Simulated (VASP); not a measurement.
# Si (Pm-3m) in VASP: settings compared, part 2 of 3

VASP 6.6.1. Earlier steps stand in the parts before.

## 4. Electric field gradients, PBEsol

This run uses another cell than the first one, of 16.24 Å³/atom.

Input file INCAR:

```
ALGO     = Normal         # electronic algorithm
EDIFF    = 1E-8           # SCF threshold, eV
ENCUT    = 400            # plane-wave cutoff, eV
GGA      = PS             # functional
GGA_COMPAT= False        
ISIF     = 2              # what is computed and relaxed
ISMEAR   = -1             # smearing method
LASPH    = True           # aspherical terms in the spheres
LCHARG   = False          # write CHGCAR
LEFG     = True         
LREAL    = False          # projectors in reciprocal space
LWAVE    = False          # write WAVECAR
NBANDS   = 8              # bands
NELM     = 120            # most SCF steps
PREC     = Accurate       # precision mode
SIGMA    = 0.03           # smearing width, eV
```

Input file KPOINTS:

```
k-points
0
Gamma
  14 14 14
```

Input file POSCAR:

```
Si
1.0
    2.5323493578      0.0000000000      0.0000000000
    0.0000000000      2.5323493578      0.0000000000
    0.0000000000      0.0000000000      2.5323493578
Si
1
Direct
    0.0000000000      0.0000000000      0.0000000000
```

Potentials or basis: VASP PAW PBE potentials, release 64 (Si).

Run with:

```bash
$ cat potpaw_PBE.64/Si/POTCAR > POTCAR
$ mpirun -np 1 vasp_std > vasp.out
```

OUTCAR:

```text
EDIFF = 1E-8
   ENCUT = 400
   GGA = PS
   ISIF = 2
   ISMEAR = -1
   LASPH = True
   LREAL = False
   NELM = 120
   PREC = Accurate

 ion  position               nearest neighbor table
   1  0.000  0.000  0.000-

  LATTYP: Found a simple cubic cell.
 ALAT       =     2.5323493578

  Lattice vectors:

 A1 = (   2.5323493578,   0.0000000000,   0.0000000000)
 A2 = (   0.0000000000,   2.5323493578,   0.0000000000)
 A3 = (   0.0000000000,   0.0000000000,   2.5323493578)

Analysis of symmetry for initial positions (statically):
=====================================================================
 Subroutine PRICEL returns:
 Original cell was already a primitive cell.

 Routine SETGRP: Setting up the symmetry group for a
 simple cubic supercell.

 Subroutine GETGRP returns: Found 48 space group operations
 (whereof 48 operations were pure point group operations)
 out of a pool of 48 trial point group operations.

The static configuration has the point symmetry O_h .

Analysis of symmetry for dynamics (positions and initial velocities):
=====================================================================
 Subroutine PRICEL returns:
 Original cell was already a primitive cell.

 Routine SETGRP: Setting up the symmetry group for a
 simple cubic supercell.

 Subroutine GETGRP returns: Found 48 space group operations
 (whereof 48 operations were pure point group operations)
 out of a pool of 48 trial point group operations.

The dynamic configuration has the point symmetry O_h .

[... 144 lines left out ...]
 E-fermi :   8.2074     XC(G=0): -10.6830

 val. band max:        8.1101959141   @ k =   0.5000   0.4286   0.2857
 cond. band min:       8.2283377981   @ k =   0.5000   0.5000   0.4286
 fundamental gap:      0.1181418841
 Fermi energy:         8.2074148137

 k-point     1 :       0.0000    0.0000    0.0000
  band No.  band energies     occupation
      1      -4.9907      2.00000
      2      15.6420      0.00000
      3      15.6420      0.00000
      4      15.8357      0.00000
      5      15.8357      0.00000
      6      15.8357      0.00000
      7      23.6907      0.00000
      8      32.8646      0.00000
[... 243 lines left out ...]
 k-point    24 :       0.3571    0.2143    0.0000
  band No.  band energies     occupation
      1      -1.2302      2.00000
      2       5.2122      2.00000
      3      11.1286      0.00000
      4      17.8106      0.00000
      5      18.8524      0.00000
      6      22.1492      0.00000
      7      25.4035      0.00000
      8      27.9161      0.00000

 [... further k-points ...]
[... 5 lines left out ...]
  --------------------------------------------------------------------------------------
  -------------------------------------------------------------------------------------
  Total       -0.2246430     -0.2246430     -0.2246430      0.0000000      0.0000000      0.0000000
  in kB      -22.1632096    -22.1632096    -22.1632096      0.0000000      0.0000000      0.0000000
  external PRESSURE =     -22.1632096 kB  Pullay stress =       0.0000000 kB

 VOLUME and BASIS-vectors are now :
 -----------------------------------------------------------------------------
  energy-cutoff  :      400.00
  volume of cell :       16.24
      direct lattice vectors                 reciprocal lattice vectors
     2.532349358  0.000000000  0.000000000     0.394890222  0.000000000  0.000000000
     0.000000000  2.532349358  0.000000000     0.000000000  0.394890222  0.000000000
     0.000000000  0.000000000  2.532349358     0.000000000  0.000000000  0.394890222

 POSITION                                       TOTAL-FORCE (eV/Angst)
 -----------------------------------------------------------------------------------
      0.00000      0.00000      0.00000         0.000000      0.000000      0.000000
 -----------------------------------------------------------------------------------
    total drift:                               -0.000000      0.000000      0.000000

  FREE ENERGIE OF THE ION-ELECTRON SYSTEM (eV)
  ---------------------------------------------------
  free  energy   TOTEN  =        -5.4896517277 eV

  energy  without entropy=       -5.4892185479  energy(sigma->0) =       -5.48943514

 Electric field gradients (V/A^2)
---------------------------------------------------------------------
 ion       V_xx      V_yy      V_zz      V_xy      V_xz      V_yz
---------------------------------------------------------------------
   1       0.000     0.000    -0.000     0.000     0.000    -0.000
---------------------------------------------------------------------

 Electric field gradients after diagonalization (V/A^2)
 (convention: |V_zz| > |V_xx| > |V_yy|)
----------------------------------------------------------------------
 ion       V_xx      V_yy      V_zz     asymmetry (V_yy - V_xx)/ V_zz
----------------------------------------------------------------------
   1       0.000     0.000    -0.000       0.097
----------------------------------------------------------------------

           NMR quadrupolar parameters

 Cq : quadrupolar parameter    Cq=e*Q*V_zz/h
 eta: asymmetry parameters     (V_yy - V_xx)/ V_zz
 Q  : nuclear electric quadrupole moment in mb (millibarn)
----------------------------------------------------------------------
 ion       Cq(MHz)       eta       Q (mb)
----------------------------------------------------------------------
   1      -0.000       0.097       1.000
----------------------------------------------------------------------
```

OSZICAR:

```text
N       E                     dE             d eps       ncg     rms          rms(c)
DAV:   1    -0.329771484551E+01   -0.32977E+01   -0.15581E+03  2064   0.303E+02
DAV:   2    -0.548216137769E+01   -0.21844E+01   -0.21076E+01  2760   0.269E+01
DAV:   3    -0.549724979235E+01   -0.15088E-01   -0.15083E-01  2216   0.223E+00
DAV:   4    -0.549727226463E+01   -0.22472E-04   -0.22473E-04  3032   0.889E-02
DAV:   5    -0.549727229538E+01   -0.30743E-07   -0.30276E-07  2184   0.168E-03    0.275E+00
DAV:   6    -0.549260157915E+01    0.46707E-02   -0.59509E-04  2208   0.126E-01    0.157E+00
DAV:   7    -0.548965326348E+01    0.29483E-02   -0.14815E-03  2160   0.202E-01    0.135E-01
DAV:   8    -0.548965172953E+01    0.15340E-05   -0.18362E-05  2680   0.309E-02    0.470E-03
DAV:   9    -0.548965194051E+01   -0.21098E-06   -0.16189E-07  2376   0.295E-03    0.117E-03
DAV:  10    -0.548965170769E+01    0.23282E-06   -0.30644E-08  2584   0.106E-03    0.933E-05
DAV:  11    -0.548965171842E+01   -0.10730E-07   -0.17570E-10  1456   0.853E-05    0.449E-05
DAV:  12    -0.548965172765E+01   -0.92377E-08   -0.75159E-11  1288   0.417E-05
   1 F= -.54896517E+01 E0= -.54894351E+01  d E =-.433180E-03
```

stdout:

```text
POSCAR found type information on POSCAR Si
 POSCAR found :  1 types and       1 ions
 scaLAPACK will be used
 -----------------------------------------------------------------------------
|                                                                             |
|                                                                             |
|     You enforced a specific xc type in the INCAR file but a different       |
|     I HOPE YOU KNOW WHAT YOU ARE DOING!                                     |
|                                                                             |
 -----------------------------------------------------------------------------

 LDA part: xc-table for (Slater+PW92), standard interpolation
 POSCAR, INCAR and KPOINTS ok, starting setup
 FFT: planning ... GRIDC
 FFT: planning ... GRID_SOFT
 FFT: planning ... GRID
 WAVECAR not read
 entering main loop
ion   1
```

It took 9.3 s on 1 thread of Intel Xeon 6975P-C (Granite Rapids), shared host; peak memory 0.11 GiB.

Results:

- Free energy: -5.4897 eV
- Pressure: -2.2 GPa
- Band gap on the k mesh: zero (bands 2 and 3 overlap by 10.32 eV)
- Largest electric field gradient by atom: under 0.05 V/Å² on every atom

Levels at points of the mesh, in eV from the Fermi level:
```tsv
k point	band 1	band 2	band 3	band 4	band 5	band 6
(0.00, 0.00, 0.00)	-13.20	7.43	7.43	7.63	7.63	7.63
(0.50, 0.00, 0.00)	-8.60	-6.56	10.07	11.00	11.00	14.52
(0.50, 0.50, 0.00)	-3.49	-2.89	-2.89	1.41	14.24	17.16
(0.50, 0.50, 0.50)	0.54	0.54	0.54	3.50	5.08	5.08
```

Caveat: the PAW data sets were made with another functional, which shifts forces and pressure a little.

## 5. Electric field gradients, r2SCAN (15.59 Å³/atom)

Input file POSCAR:

```
Si
1.0
    2.4981242250      0.0000000000      0.0000000000
    0.0000000000      2.4981242250      0.0000000000
    0.0000000000      0.0000000000      2.4981242250
Si
1
Direct
    0.0000000000      0.0000000000      0.0000000000
```

Input file INCAR.step1:

```
ALGO     = Normal         # electronic algorithm
EDIFF    = 1E-5           # SCF threshold, eV
ENCUT    = 440            # plane-wave cutoff, eV
GGA      = PE             # functional
GGA_COMPAT= False        
ISMEAR   = -1             # smearing method
LASPH    = True           # aspherical terms in the spheres
LCHARG   = False          # write CHGCAR
LREAL    = False          # projectors in reciprocal space
LWAVE    = True           # write WAVECAR
NBANDS   = 8              # bands
NELM     = 120            # most SCF steps
PREC     = Accurate       # precision mode
SIGMA    = 0.03           # smearing width, eV
```

Input file INCAR.step2:

```
ALGO     = Normal         # electronic algorithm
EDIFF    = 1E-8           # SCF threshold, eV
ENCUT    = 440            # plane-wave cutoff, eV
GGA_COMPAT= False        
ISIF     = 2              # what is computed and relaxed
ISMEAR   = -1             # smearing method
ISTART   = 1            
LASPH    = True           # aspherical terms in the spheres
LCHARG   = False          # write CHGCAR
LEFG     = True         
LMIXTAU  = True         
LREAL    = False          # projectors in reciprocal space
LWAVE    = False          # write WAVECAR
METAGGA  = R2SCAN         # meta-GGA
NBANDS   = 8              # bands
NELM     = 120            # most SCF steps
PREC     = Accurate       # precision mode
SIGMA    = 0.03           # smearing width, eV
```

KPOINTS is that of step 4.

Potentials or basis: VASP PAW PBE potentials, release 64 (Si).

Run with:

```bash
$ cat potpaw_PBE.64/Si/POTCAR > POTCAR
$ cp INCAR.step1 INCAR
$ mpirun -np 1 vasp_std > vasp.out
$ cp INCAR.step2 INCAR
$ mpirun -np 1 vasp_std > vasp.out
```

OUTCAR:

```text
EDIFF = 1E-8
   ENCUT = 440
   ISIF = 2
   ISMEAR = -1
   ISTART = 1
   LASPH = True
   LREAL = False
   METAGGA = R2SCAN
   NELM = 120
   PREC = Accurate

 ion  position               nearest neighbor table
   1  0.000  0.000  0.000-

  LATTYP: Found a simple cubic cell.
 ALAT       =     2.4981242250

  Lattice vectors:

 A1 = (   2.4981242250,   0.0000000000,   0.0000000000)
 A2 = (   0.0000000000,   2.4981242250,   0.0000000000)
 A3 = (   0.0000000000,   0.0000000000,   2.4981242250)

Analysis of symmetry for initial positions (statically):
=====================================================================
 Subroutine PRICEL returns:
 Original cell was already a primitive cell.

 Routine SETGRP: Setting up the symmetry group for a
 simple cubic supercell.

 Subroutine GETGRP returns: Found 48 space group operations
 (whereof 48 operations were pure point group operations)
 out of a pool of 48 trial point group operations.

The static configuration has the point symmetry O_h .

Analysis of symmetry for dynamics (positions and initial velocities):
=====================================================================
 Subroutine PRICEL returns:
 Original cell was already a primitive cell.

 Routine SETGRP: Setting up the symmetry group for a
 simple cubic supercell.

 Subroutine GETGRP returns: Found 48 space group operations
 (whereof 48 operations were pure point group operations)
 out of a pool of 48 trial point group operations.

The dynamic configuration has the point symmetry O_h .

 Subroutine INISYM returns: Found 48 space group operations
 (whereof 48 operations are pure point group operations),
 and found     1 'primitive' translations

----------------------------------------------------------------------------------------

                                     Primitive cell

  volume of cell :      15.5899

  direct lattice vectors                    reciprocal lattice vectors
     2.498124225  0.000000000  0.000000000     0.400300349  0.000000000  0.000000000
     0.000000000  2.498124225  0.000000000     0.000000000  0.400300349  0.000000000
     0.000000000  0.000000000  2.498124225     0.000000000  0.000000000  0.400300349

  length of vectors
     2.498124225  2.498124225  2.498124225     0.400300349  0.400300349  0.400300349

  position of ions in fractional coordinates (direct lattice)
     0.000000000  0.000000000  0.000000000

  ion indices of the primitive-cell ions
   primitive index   ion index
                 1           1

----------------------------------------------------------------------------------------

 KPOINTS: k-points

Automatic generation of k-mesh.
 Grid dimensions read from file:
 generate k-points for:   14   14   14

 Generating k-lattice:

  Cartesian coordinates                     Fractional coordinates (reciprocal lattice)
     0.028592882  0.000000000  0.000000000     0.071428571  0.000000000  0.000000000
     0.000000000  0.028592882  0.000000000     0.000000000  0.071428571  0.000000000
     0.000000000  0.000000000  0.028592882     0.000000000  0.000000000  0.071428571
[... 61 lines left out ...]
   IBRION =     -1    ionic relax: 0-MD 1-quasi-New 2-CG
   NFREE  =      0    steps in history (QN), initial steepest desc. (CG)
   ISIF   =      2    stress and relaxation
   ISYM   =      2    0-nonsym 1-usesym 2-fastsym
   POTIM  = 0.5000    time-step for ionic-motion
   TEBEG  =    0.0;   TEEND  =   0.0 temperature during run
   PSTRESS=    0.0 pullay stress
   NELECT =       4.0000    total number of electrons
   NUPDOWN=      -1.0000    fix difference up-down
   EMIN   =  10.00;   EMAX   =-10.00  energy-range for DOS
   EFERMI =   0.00;   METHOD = LEGACY
   ISMEAR =    -1;   SIGMA  =   0.03  broadening in eV -4-tet -1-fermi 0-gaus
   EFERMI_NEDOS =   21; number of points for ismear=-14 and -15
   IALGO  =     38    algorithm
   IMIX   =      4    mixing-type and parameters
     AMIX     =   0.40;   BMIX     =  1.00
     AMIX_MAG =   1.60;   BMIX_MAG =  1.00
  volume/ion in A,a.u.               =      15.59       105.21
  Fermi-wavevector in a.u.,A,eV,Ry     =   1.040273  1.965832 14.723798  1.082169
  Thomas-Fermi vector in A             =   2.174842
   LORBIT       =      0    0 simple, 1 ext, 2 COOP (PROOUT), +10 PAW based schemes
   METAGGA = R2SCAN    functional components
   LHFCALC =     F    Hartree Fock is set to
   AEXX    =    0.0000 exact exchange contribution
   IVDW    =     0    specifies the selected vdW correction
   LEPSILON=     F    determine dielectric tensor
   LRPA    =     F    only Hartree local field effects (RPA)
 non-spin polarized calculation
  energy-cutoff  :      440.00
  volume of cell :       15.59
 maximum number of plane-waves:       341
 NGX is ok and might be reduce to    18
   NGX =  9   NGY =  9   NGZ =  9

 number of electron       3.9999999 magnetization

 Free energy of the ion-electron system (eV)
  ---------------------------------------------------
  ext. energy  EPLUGINS =         0.00000000
  ---------------------------------------------------
  free energy    TOTEN  =        -8.29427728 eV

  energy without entropy =       -8.29390644  energy(sigma->0) =       -8.29409186

 E-fermi :   8.8183     XC(G=0): -11.3406

 val. band max:        8.7010972219   @ k =   0.4286   0.3571   0.0714
 cond. band min:       8.8666840558   @ k =   0.5000   0.5000   0.4286
 fundamental gap:      0.1655868338
 Fermi energy:         8.8182980712

 k-point     1 :       0.0000    0.0000    0.0000
  band No.  band energies     occupation
      1      -5.5288      2.00000
      2      16.5739      0.00000
      3      16.5739      0.00000
      4      17.1884      0.00000
      5      17.1884      0.00000
      6      17.1884      0.00000
      7      26.5009      0.00000
      8      35.5425      0.00000
[... 243 lines left out ...]
 k-point    24 :       0.3571    0.2143    0.0000
  band No.  band energies     occupation
      1      -1.4293      2.00000
      2       5.4862      2.00000
      3      11.9812      0.00000
      4      19.1841      0.00000
      5      20.5332      0.00000
      6      24.0096      0.00000
      7      27.3838      0.00000
      8      30.3242      0.00000

 [... further k-points ...]
[... 5 lines left out ...]
  --------------------------------------------------------------------------------------
  -------------------------------------------------------------------------------------
  Total        0.3733781      0.3733781      0.3733781     -0.0000000      0.0000000      0.0000000
  in kB       38.3722531     38.3722531     38.3722531     -0.0000000      0.0000000      0.0000000
  external PRESSURE =      38.3722531 kB  Pullay stress =       0.0000000 kB

 VOLUME and BASIS-vectors are now :
 -----------------------------------------------------------------------------
  energy-cutoff  :      440.00
  volume of cell :       15.59
      direct lattice vectors                 reciprocal lattice vectors
     2.498124225  0.000000000  0.000000000     0.400300349  0.000000000  0.000000000
     0.000000000  2.498124225  0.000000000     0.000000000  0.400300349  0.000000000
     0.000000000  0.000000000  2.498124225     0.000000000  0.000000000  0.400300349

 POSITION                                       TOTAL-FORCE (eV/Angst)
 -----------------------------------------------------------------------------------
      0.00000      0.00000      0.00000         0.000000      0.000000      0.000000
 -----------------------------------------------------------------------------------
    total drift:                                0.000000      0.000000      0.000000

  FREE ENERGIE OF THE ION-ELECTRON SYSTEM (eV)
  ---------------------------------------------------
  free  energy   TOTEN  =        -8.2942772780 eV

  energy  without entropy=       -8.2939064425  energy(sigma->0) =       -8.29409186

 Electric field gradients (V/A^2)
---------------------------------------------------------------------
 ion       V_xx      V_yy      V_zz      V_xy      V_xz      V_yz
---------------------------------------------------------------------
   1       0.000     0.000    -0.000    -0.000     0.000    -0.000
---------------------------------------------------------------------

 Electric field gradients after diagonalization (V/A^2)
 (convention: |V_zz| > |V_xx| > |V_yy|)
----------------------------------------------------------------------
 ion       V_xx      V_yy      V_zz     asymmetry (V_yy - V_xx)/ V_zz
----------------------------------------------------------------------
   1       0.000    -0.000     0.000      -1.138
----------------------------------------------------------------------

           NMR quadrupolar parameters

 Cq : quadrupolar parameter    Cq=e*Q*V_zz/h
 eta: asymmetry parameters     (V_yy - V_xx)/ V_zz
 Q  : nuclear electric quadrupole moment in mb (millibarn)
----------------------------------------------------------------------
 ion       Cq(MHz)       eta       Q (mb)
----------------------------------------------------------------------
   1       0.000      -1.138       1.000
----------------------------------------------------------------------
```

It took 28 s on 1 thread of Intel Xeon 6975P-C (Granite Rapids), shared host; peak memory 0.12 GiB.

Results:

- Free energy: -8.2943 eV
- Pressure: 3.8 GPa
- Band gap on the k mesh: zero (bands 2 and 3 overlap by 11.06 eV)
- Largest electric field gradient by atom: under 0.05 V/Å² on every atom

Caveat: the cell stands under pressure; the PAW data sets were made with another functional, which shifts forces and pressure a little.

[end of part 2 of 3]

The gap in the log of VASP goes by the Fermi energy; the results here count the filled bands.